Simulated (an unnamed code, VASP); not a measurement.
## CuO in VASP and in the unnamed code

The input INCAR:

```
PREC = Accurate ; ENCUT = 520
EDIFF = 1E-7 ; ISMEAR = -1
SIGMA = 0.05 ; LREAL = F
LASPH = T ; NELM = 150
ALGO = Normal ; ISIF = 2
LWAVE = F ; LCHARG = F
MAGMOM = 0 0 0 0 0 0 ; LORBIT = 11
LSORBIT = T ; GGA_COMPAT = F
LORBMOM = T ; LMAXMIX = 4
GGA = PE ; NBANDS = 29
```

Contents of KPOINTS:

```
Automatic mesh
0
Gamma
  16 16 16
```

POSCAR

```
CuO
1.0
    0.0000000000      2.2618016073      2.2618016073
    2.2618016073      0.0000000000      2.2618016073
    2.2618016073      2.2618016073      0.0000000000
Cu O
1 1
Direct
    0.0000000000      0.0000000000      0.0000000000
    0.2500000000      0.2500000000      0.2500000000
```

Input for the unnamed code:

```yaml
crystal:
  lattice:
    - [0.0, 2.2618016073, 2.2618016073]
    - [2.2618016073, 0.0, 2.2618016073]
    - [2.2618016073, 2.2618016073, 0.0]
  atoms:
    - { symbol: Cu, position: [0.0, 0.0, 0.0] }
    - { symbol: O, position: [0.25, 0.25, 0.25] }
kpoints:
  mp_grid: { grid: [16, 16, 16] }
  band_path:
    path:
      - [0.0, 0.0, 0.0]
      - [-0.5, -0.5, 0.0]
      - [-0.375, -0.375, 0.25]
      - [-0.375, 0.0, 0.375]
      - [0.0, 0.0, 0.0]
      - [0.0, 0.0, 0.5]
      - [-0.5, -0.25, 0.25]
      - [-0.5, -0.5, 0.0]
    npoints: 5
scf:
  occupations: { method: fermi_dirac, width: 0.05 }
hamiltonian:
  xc: pbe
  pseudopotentials: { kind: all_electron, lapw: { basis_error: 0.001 } }
output:
  forces: true
  stress: true
  eigenvalues: true
magnetization:
  noncollinear: true
  spin_orbit: true
```

Alike in both runs: task single point; functional PBE; k mesh 16 × 16 × 16; occupations fermi-dirac, width 0.05 eV; non-collinear spin, spin-orbit coupling.

|  | VASP | unnamed code |
| --- | --- | --- |
| version | VASP 6.6.1 | unnamed code |
| potentials or method | VASP PAW PBE potentials, release 64 (Cu, O), cutoff 520 eV | all-electron LAPW |

|  | VASP | unnamed code | unnamed code less VASP |
| --- | --- | --- | --- |
| pressure (GPa) | 0.7 | 0.1 | -0.62 |

The unnamed code ran all-electron here, and VASP with PAW potentials.

Run times:

- unnamed code: 270 s of wall time on 1 thread of an Arm Neoverse V2, started by `dft run input.yaml --threads 1 --pin off --max-ram 2048MiB --backend cpu --events-out ev --progress --plain --runs-dir out`.

Each run was timed once on a host shared with other jobs, which can slow it. A time includes anything else that the run computed. The unnamed code was a development build. These times show the scale of the cost.
